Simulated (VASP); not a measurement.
# Cu in VASP: notebook

Cu is run at these levels: LDA; tasks: single point, relaxation of the atoms.

Program: VASP 6.6.1. These are calculated values, not measurements. Logs are shortened: lines on timing, memory, paths and dates and some standing lists are left out, and cuts for length are marked.

## 1. The cell of the first run

The cell holds a slab with vacuum, 13 atoms: a = 4.975 Å, b = 4.975 Å, c = 18.918 Å, α = 90.00°, β = 90.00°, γ = 90.00°.

## 2. Single point, LDA

Input file INCAR:

```
ALGO = Normal
DIPOL = 0.5 0.5 0.316
EDIFF = 1E-6
ENCUT = 520
GGA = CA
IDIPOL = 3
ISIF = 2
ISMEAR = 0
LASPH = T
LCHARG = F
LDIPOL = T
LREAL = F
LWAVE = F
NBANDS = 84
NELM = 60
PREC = Accurate
SIGMA = 0.1
```

Input file KPOINTS:

```
k-points
0
Gamma
  6 6 1
```

Input file POSCAR:

```
Cu
1.0
    4.9751540563      0.0000000000      0.0000000000
    0.0000000000      4.9751540563      0.0000000000
    0.0000000000      0.0000000000     18.9178854445
Cu
13
Direct
    0.2500000000      0.2500000000      0.2114401217
    0.2500000000      0.7500000000      0.2114401217
    0.7500000000      0.2500000000      0.2114401217
    0.7500000000      0.7500000000      0.2114401217
    0.0000000000      0.0000000000      0.3017752139
    0.0000000000      0.5000000000      0.3017752139
    0.5000000000      0.0000000000      0.3017752139
    0.5000000000      0.5000000000      0.3017752139
    0.2500000000      0.2500000000      0.3921096502
    0.2500000000      0.7500000000      0.3921096502
    0.7500000000      0.2500000000      0.3921096502
    0.7500000000      0.7500000000      0.3921096502
    0.3333333333      0.5000000000      0.4884511578
```

Potentials or basis: VASP PAW LDA potentials, release 64 (Cu).

Command:

```console
> cat potpaw_LDA.64/Cu/POTCAR > POTCAR
> mpirun -np 1 vasp_std > vasp.out
```

OUTCAR:

```text
EDIFF = 1E-6
   ENCUT = 520
   GGA = CA
   ISIF = 2
   ISMEAR = 0
   LASPH = T
   LREAL = F
   NELM = 60
   PREC = Accurate

 ion  position               nearest neighbor table
   1  0.250  0.250  0.211-   5 2.45   6 2.45   7 2.45   8 2.45   2 2.49   3 2.49   2 2.49   3 2.49

   2  0.250  0.750  0.211-   5 2.45   6 2.45   7 2.45   8 2.45   1 2.49   4 2.49   1 2.49   4 2.49

   3  0.750  0.250  0.211-   5 2.45   6 2.45   7 2.45   8 2.45   1 2.49   4 2.49   4 2.49   1 2.49

   4  0.750  0.750  0.211-   5 2.45   6 2.45   7 2.45   8 2.45   2 2.49   3 2.49   3 2.49   2 2.49

   5  0.000  0.000  0.302-   9 2.45  10 2.45  11 2.45  12 2.45   1 2.45   2 2.45   3 2.45   4 2.45
                             6 2.49   7 2.49   6 2.49   7 2.49
   6  0.000  0.500  0.302-   9 2.45  10 2.45  11 2.45  12 2.45   1 2.45   2 2.45   3 2.45   4 2.45
                             5 2.49   8 2.49   5 2.49   8 2.49
   7  0.500  0.000  0.302-   9 2.45  10 2.45  11 2.45  12 2.45   1 2.45   2 2.45   3 2.45   4 2.45
                             5 2.49   8 2.49   8 2.49   5 2.49
   8  0.500  0.500  0.302-   9 2.45  10 2.45  11 2.45  12 2.45   1 2.45   2 2.45   3 2.45   4 2.45
                             6 2.49   7 2.49   7 2.49   6 2.49
   9  0.250  0.250  0.392-  13 2.25   6 2.45   7 2.45   8 2.45   5 2.45  11 2.49  10 2.49  10 2.49
                            11 2.49
  10  0.250  0.750  0.392-  13 2.25   6 2.45   7 2.45   8 2.45   5 2.45  12 2.49   9 2.49   9 2.49
                            12 2.49
  11  0.750  0.250  0.392-   5 2.45   6 2.45   7 2.45   8 2.45   9 2.49  12 2.49  12 2.49   9 2.49

  12  0.750  0.750  0.392-   5 2.45   6 2.45   7 2.45   8 2.45  10 2.49  11 2.49  11 2.49  10 2.49

  13  0.333  0.500  0.488-   9 2.25  10 2.25

  LATTYP: Found a simple tetragonal cell.
 ALAT       =     4.9751540563
 C/A-ratio  =     3.8024722914

  Lattice vectors:

 A1 = (   4.9751540563,   0.0000000000,   0.0000000000)
 A2 = (   0.0000000000,   4.9751540563,   0.0000000000)
 A3 = (   0.0000000000,   0.0000000000,  18.9178854445)

Analysis of symmetry for initial positions (statically):
=====================================================================
 Subroutine PRICEL returns:
 Original cell was already a primitive cell.

 Routine SETGRP: Setting up the symmetry group for a
 simple tetragonal supercell.

 Subroutine GETGRP returns: Found  2 space group operations
 (whereof  2 operations were pure point group operations)
 out of a pool of 16 trial point group operations.

The static configuration has the point symmetry C_1h.

Analysis of symmetry for dynamics (positions and initial velocities):
=====================================================================
 Subroutine PRICEL returns:
 Original cell was already a primitive cell.

 Routine SETGRP: Setting up the symmetry group for a
 simple tetragonal supercell.

 Subroutine GETGRP returns: Found  2 space group operations
 (whereof  2 operations were pure point group operations)
 out of a pool of 16 trial point group operations.

The dynamic configuration has the point symmetry C_1h.

 Subroutine INISYM returns: Found  2 space group operations
 (whereof  2 operations are pure point group operations),
 and found     1 'primitive' translations

----------------------------------------------------------------------------------------

                                     Primitive cell

  volume of cell :     468.2585

  direct lattice vectors                    reciprocal lattice vectors
     4.975154056  0.000000000  0.000000000     0.200998801  0.000000000  0.000000000
     0.000000000  4.975154056  0.000000000     0.000000000  0.200998801  0.000000000
     0.000000000  0.000000000 18.917885445     0.000000000  0.000000000  0.052860030

  length of vectors
     4.975154056  4.975154056 18.917885445     0.200998801  0.200998801  0.052860030

  position of ions in fractional coordinates (direct lattice)
     0.250000000  0.250000000  0.211440122
     0.250000000  0.750000000  0.211440122
     0.750000000  0.250000000  0.211440122
     0.750000000  0.750000000  0.211440122
     0.000000000  0.000000000  0.301775214
     0.000000000  0.500000000  0.301775214
     0.500000000  0.000000000  0.301775214
     0.500000000  0.500000000  0.301775214
     0.250000000  0.250000000  0.392109650
     0.250000000  0.750000000  0.392109650
     0.750000000  0.250000000  0.392109650
     0.750000000  0.750000000  0.392109650
     0.333333333  0.500000000  0.488451158

  ion indices of the primitive-cell ions
   primitive index   ion index
                 1           1
                 2           2
                 3           3
                 4           4
                 5           5
                 6           6
                 7           7
                 8           8
                 9           9
                10          10
                11          11
                12          12
                13          13

----------------------------------------------------------------------------------------

 KPOINTS: k-points

Automatic generation of k-mesh.
 Grid dimensions read from file:
 generate k-points for:    6    6    1

 Generating k-lattice:

  Cartesian coordinates                     Fractional coordinates (reciprocal lattice)
     0.033499800  0.000000000  0.000000000     0.166666667  0.000000000  0.000000000
     0.000000000  0.033499800  0.000000000     0.000000000  0.166666667  0.000000000
     0.000000000  0.000000000  0.052860030     0.000000000  0.000000000  1.000000000

  Length of vectors
     0.033499800  0.033499800  0.052860030

  Shift w.r.t. Gamma in fractional coordinates (k-lattice)
     0.000000000  0.000000000  0.000000000

 Subroutine IBZKPT returns following result:
 ===========================================

 Found     16 irreducible k-points:

 Following reciprocal coordinates:
            Coordinates               Weight
  0.000000  0.000000  0.000000      1.000000
  0.166667  0.000000  0.000000      2.000000
  0.000000  0.166667  0.000000      2.000000
  0.333333  0.000000  0.000000      2.000000
  0.000000  0.333333  0.000000      2.000000
  0.500000  0.000000  0.000000      1.000000
[... 8 lines left out ...]
 -0.333333  0.500000  0.000000      2.000000
  0.500000  0.500000  0.000000      1.000000
   k-points           NKPTS =     16   k-points in BZ     NKDIM =     16   number of bands    NBANDS=     84
   number of dos      NEDOS =    301   number of ions     NIONS =     13
   total plane-waves  NPLWV = 230400
   dimension x,y,z NGX =    40 NGY =   40 NGZ =  144
   dimension x,y,z NGXF=    80 NGYF=   80 NGZF=  288
   ions per type =              13
   NGX,Y,Z   is equivalent  to a cutoff of  13.37, 13.37, 12.65 a.u.
   NGXF,Y,Z  is equivalent  to a cutoff of  26.73, 26.73, 25.31 a.u.
 SYSTEM =  unknown system
   PREC   = accura    normal or accurate (medium, high low for compatibility)
   ISTART =      0    job   : 0-new  1-cont  2-samecut
   ICHARG =      2    charge: 1-file 2-atom 10-const
   ISPIN  =      1    spin polarized calculation?
   LNONCOLLINEAR =      F non collinear calculations
   LSORBIT =      F    spin-orbit coupling
   LASPH  =      T    aspherical Exc in radial PAW
   ENCUT  =  520.0 eV  38.22 Ry    6.18 a.u.   9.25  9.25 35.17*2*pi/ulx,y,z
   NELM   =     60;   NELMIN=  2; NELMDL= -5     # of ELM steps
   EDIFF  = 0.1E-05   stopping-criterion for ELM
   LREAL  =      F    real-space projection
   EDIFFG = 0.1E-04   stopping-criterion for IOM
   NSW    =      0    number of steps for IOM
   IBRION =     -1    ionic relax: 0-MD 1-quasi-New 2-CG
   NFREE  =      0    steps in history (QN), initial steepest desc. (CG)
   ISIF   =      2    stress and relaxation
   ISYM   =      2    0-nonsym 1-usesym 2-fastsym
   POTIM  = 0.5000    time-step for ionic-motion
   TEBEG  =    0.0;   TEEND  =   0.0 temperature during run
   PSTRESS=    0.0 pullay stress
   NELECT =     143.0000    total number of electrons
   NUPDOWN=      -1.0000    fix difference up-down
   EMIN   =  10.00;   EMAX   =-10.00  energy-range for DOS
   EFERMI =   0.00;   METHOD = LEGACY
   ISMEAR =     0;   SIGMA  =   0.10  broadening in eV -4-tet -1-fermi 0-gaus
   EFERMI_NEDOS =   21; number of points for ismear=-14 and -15
   IALGO  =     38    algorithm
   IMIX   =      4    mixing-type and parameters
     AMIX     =   0.40;   BMIX     =  1.00
     AMIX_MAG =   1.60;   BMIX_MAG =  1.00
  volume/ion in A,a.u.               =      36.02       243.07
  Fermi-wavevector in a.u.,A,eV,Ry     =   1.102448  2.083325 16.536420  1.215393
  Thomas-Fermi vector in A             =   2.238891
   LORBIT       =      0    0 simple, 1 ext, 2 COOP (PROOUT), +10 PAW based schemes
   GGA     = CA    functional components
   LHFCALC =     F    Hartree Fock is set to
   AEXX    =    0.0000 exact exchange contribution
   IVDW    =     0    specifies the selected vdW correction
   LEPSILON=     F    determine dielectric tensor
   LRPA    =     F    only Hartree local field effects (RPA)
 non-spin polarized calculation
 Gauss-broadening in eV      SIGMA  =   0.10
  energy-cutoff  :      520.00
  volume of cell :      468.26
 maximum number of plane-waves:     12644
 NGX is ok and might be reduce to    40

 number of electron     143.0000162 magnetization

 dipolmoment           0.000000      0.000000     -0.080344 electrons x Angstroem

 Free energy of the ion-electron system (eV)
  ---------------------------------------------------
  ext. energy  EPLUGINS =         0.00000000
  ---------------------------------------------------
  free energy    TOTEN  =       -53.77055730 eV

  energy without entropy =      -53.74389634  energy(sigma->0) =      -53.75722682

 E-fermi :  -0.6430     XC(G=0):  -5.2941

 val. band max:       -0.6550571992   @ k =   0.3333   0.3333   0.0000
 cond. band min:      -0.6010582592   @ k =   0.1667   0.0000   0.0000
 fundamental gap:      0.0539989399
 Fermi energy:        -0.6430069440

 k-point     1 :       0.0000    0.0000    0.0000
  band No.  band energies     occupation
      1      -9.7371      2.00000
      2      -7.1450      2.00000
      3      -6.0843      2.00000
      4      -6.0756      2.00000
      5      -5.9147      2.00000
      6      -5.8276      2.00000
[... 75 lines left out ...]
     82       3.2173      0.00000
     83       3.9626      0.00000

 k-point     2 :       0.1667    0.0000    0.0000
  band No.  band energies     occupation
      1      -9.5642      2.00000
      2      -7.0010      2.00000
      3      -6.4394      2.00000
      4      -5.9663      2.00000
      5      -5.8224      2.00000
      6      -5.7692      2.00000
[... 75 lines left out ...]
     82       3.4055      0.00000
     83       4.1169      0.00000
[... 1116 lines left out ...]
     82       4.8363      0.00000
     83       4.8900      0.00000

 k-point    16 :       0.5000    0.5000    0.0000
  band No.  band energies     occupation
      1      -7.0453      2.00000
      2      -6.9802      2.00000
      3      -6.9704      2.00000
      4      -6.9603      2.00000
      5      -5.4007      2.00000
      6      -5.2232      2.00000
[... 75 lines left out ...]
     82       4.7037      0.00000
     83       5.8035      0.00000
 [bands above 83 left out]

------------------------ aborting loop because EDIFF is reached ----------------------------------------

 vacuum level on the upper side and lower side of the slab       (xc-potential included)        -0.401         0.189

  FORCE on cell =-STRESS in cart. coord.  units (eV):
  Direction    XX          YY          ZZ          XY          YZ          ZX
  --------------------------------------------------------------------------------------
  -------------------------------------------------------------------------------------
  Total       -6.1727068     -4.5487597      1.7185586      0.0000000      0.0000000      0.9848320
  in kB      -21.1203238    -15.5638817      5.8801618      0.0000000      0.0000000      3.3696677
  external PRESSURE =     -10.2680146 kB  Pullay stress =       0.0000000 kB

 VOLUME and BASIS-vectors are now :
 -----------------------------------------------------------------------------
  energy-cutoff  :      520.00
  volume of cell :      468.26
      direct lattice vectors                 reciprocal lattice vectors
     4.975154056  0.000000000  0.000000000     0.200998801  0.000000000  0.000000000
     0.000000000  4.975154056  0.000000000     0.000000000  0.200998801  0.000000000
     0.000000000  0.000000000 18.917885445     0.000000000  0.000000000  0.052860030

 POSITION                                       TOTAL-FORCE (eV/Angst)
 -----------------------------------------------------------------------------------
      1.24379      1.24379      4.00000         0.022577      0.048131     -0.037613
      1.24379      3.73137      4.00000         0.022577     -0.048131     -0.037613
      3.73137      1.24379      4.00000        -0.023397      0.043227     -0.066930
      3.73137      3.73137      4.00000        -0.023397     -0.043227     -0.066930
      0.00000      0.00000      5.70895         0.066061      0.000000      0.001009
      0.00000      2.48758      5.70895        -0.050263      0.000000     -0.194507
      2.48758      0.00000      5.70895        -0.064947      0.000000     -0.114866
      2.48758      2.48758      5.70895         0.050163      0.000000     -0.253107
      1.24379      1.24379      7.41789        -0.128178     -0.361596     -0.085109
      1.24379      3.73137      7.41789        -0.128178      0.361596     -0.085109
      3.73137      1.24379      7.41789        -0.141910      0.132536      0.439358
      3.73137      3.73137      7.41789        -0.141910     -0.132536      0.439358
      1.65838      2.48758      9.24046         0.540802      0.000000      0.062061
 -----------------------------------------------------------------------------------
    total drift:                                0.001393      0.000000     -0.001565

  FREE ENERGIE OF THE ION-ELECTRON SYSTEM (eV)
  ---------------------------------------------------
  free  energy   TOTEN  =       -53.7705573003 eV

  energy  without entropy=      -53.7438963441  energy(sigma->0) =      -53.75722682

 vacuum level on the upper side and lower side of the slab         3.526         4.166
```

It took 19 min on 1 thread of Intel Xeon 6975P-C (Granite Rapids), shared host; peak memory 0.62 GiB.

What came out:

```
Free energy            : -53.7706 eV
Largest force          : 0.544 eV/Å
Band gap on the k mesh : zero (an odd number of electrons rules out a gap without spin polarisation)
```

Forces in eV/Å, atoms in the order of the input:
```
Cu   0.023  0.048 -0.038
Cu   0.023 -0.048 -0.038
Cu  -0.023  0.043 -0.067
Cu  -0.023 -0.043 -0.067
Cu   0.066  0.000  0.001
Cu  -0.050  0.000 -0.195
Cu  -0.065  0.000 -0.115
Cu   0.050  0.000 -0.253
Cu  -0.128 -0.362 -0.085
Cu  -0.128  0.362 -0.085
Cu  -0.142  0.133  0.439
Cu  -0.142 -0.133  0.439
Cu   0.541  0.000  0.062
```

Levels at points of the mesh, in eV from the Fermi level:
```tsv
k point	band 67	band 68	band 69	band 70	band 71	band 72	band 73	band 74	band 75	band 76
(0.00, 0.00, 0.00)	-1.25	-1.19	-0.27	-0.23	-0.22	-0.15	-0.11	-0.06	0.37	2.46
(0.50, 0.00, 0.00)	-1.51	-1.49	-1.30	-0.44	0.35	0.97	1.00	1.04	1.06	1.86
(0.00, 0.50, 0.00)	-1.49	-1.45	-1.36	-0.37	0.33	0.98	0.99	1.02	1.07	1.84
(0.50, 0.50, 0.00)	-1.51	-1.47	-1.45	-1.03	-0.68	-0.61	-0.58	0.77	1.73	1.80
```

## 3. Relaxation of the atoms, LDA

Input file INCAR:

```
PREC = Accurate
ENCUT = 520
EDIFF = 1E-6
ISMEAR = 0
SIGMA = 0.1
LREAL = F
LASPH = T
NELM = 100
ALGO = Normal
ISIF = 2
LWAVE = F
LCHARG = F
LDIPOL = T
IDIPOL = 3
DIPOL = 0.5 0.5 0.317
IBRION = 2
NSW = 36
EDIFFG = -0.025
LUSENCCL = F
```

Input file KPOINTS:

```
Automatic mesh
0
Gamma
  6 6 1
```

Input file POSCAR:

```
Cu
1.0
    4.9751540563      0.0000000000      0.0000000000
    0.0000000000      4.9751540563      0.0000000000
    0.0000000000      0.0000000000     18.9178854445
Cu
13
Selective dynamics
Direct
    0.2500000000      0.2500000000      0.2114401217  F F F
    0.2500000000      0.7500000000      0.2114401217  F F F
    0.7500000000      0.2500000000      0.2114401217  F F F
    0.7500000000      0.7500000000      0.2114401217  F F F
    0.0000000000      0.0000000000      0.3017752139  F F F
    0.0000000000      0.5000000000      0.3017752139  F F F
    0.5000000000      0.0000000000      0.3017752139  F F F
    0.5000000000      0.5000000000      0.3017752139  F F F
    0.2500000000      0.2500000000      0.3921096502  F F F
    0.2500000000      0.7500000000      0.3921096502  F F F
    0.7500000000      0.2500000000      0.3921096502  F F F
    0.7500000000      0.7500000000      0.3921096502  F F F
    0.2500000000      0.4166666667      0.4997571070  F F T
```

Potentials or basis: VASP PAW LDA potentials, release 64 (Cu).

Command:

```console
> cat potpaw_LDA.64/Cu/POTCAR > POTCAR
> mpirun -np 1 vasp_std > vasp.out
```

Wall time 2.5 min (1 × NVIDIA H100 80GB with 1 thread of Intel Xeon 8481C, shared host); peak memory 1.5 GiB.

The run converged. Its results:

```yaml
Free_energy: -53.4494 eV
Energy_gained_by_relaxing: 0.9 meV/atom
Ionic_steps: 3
Band_gap_on_the_k_mesh: zero (an odd number of electrons rules out a gap without spin polarisation)
```

The path:
| step | energy change (eV) | largest force on free atoms (eV/Å) | pressure (GPa) |
| --- | --- | --- | --- |
| 1 | 0.0000 | 0.4459 | -1.31 |
| 2 | -0.0077 | 0.2670 | -1.27 |
| 3 | -0.0117 | 0.0075 | -1.20 |

Final structure:
```xyz
13
Lattice="4.9752 0.0000 0.0000 0.0000 4.9752 0.0000 0.0000 0.0000 18.9179" Properties=species:S:1:pos:R:3 pbc="T T T"
Cu    1.2438    1.2438    4.0000
Cu    1.2438    3.7314    4.0000
Cu    3.7314    1.2438    4.0000
Cu    3.7314    3.7314    4.0000
Cu    0.0000    0.0000    5.7089
Cu    0.0000    2.4876    5.7089
Cu    2.4876    0.0000    5.7089
Cu    2.4876    2.4876    5.7089
Cu    1.2438    1.2438    7.4179
Cu    1.2438    3.7314    7.4179
Cu    3.7314    1.2438    7.4179
Cu    3.7314    3.7314    7.4179
Cu    1.2438    2.0730    9.4029
```

Levels at points of the mesh, in eV from the Fermi level:
```csv
k point,band 67,band 68,band 69,band 70,band 71,band 72,band 73,band 74,band 75,band 76
"(0.00, 0.00, 0.00)",-1.22,-1.20,-0.23,-0.22,-0.18,-0.17,-0.10,-0.08,0.29,2.26
"(0.50, 0.00, 0.00)",-1.41,-1.35,-1.25,-0.46,0.39,0.98,1.00,1.05,1.06,1.75
"(0.00, 0.50, 0.00)",-1.38,-1.38,-1.29,-0.40,0.38,0.99,1.00,1.03,1.07,1.73
"(0.50, 0.50, 0.00)",-1.43,-1.35,-1.34,-1.00,-0.67,-0.60,-0.59,0.70,1.79,1.84
```

[end of part 1 of 2]

The gap in the log of VASP goes by the Fermi energy; the results here count the filled bands.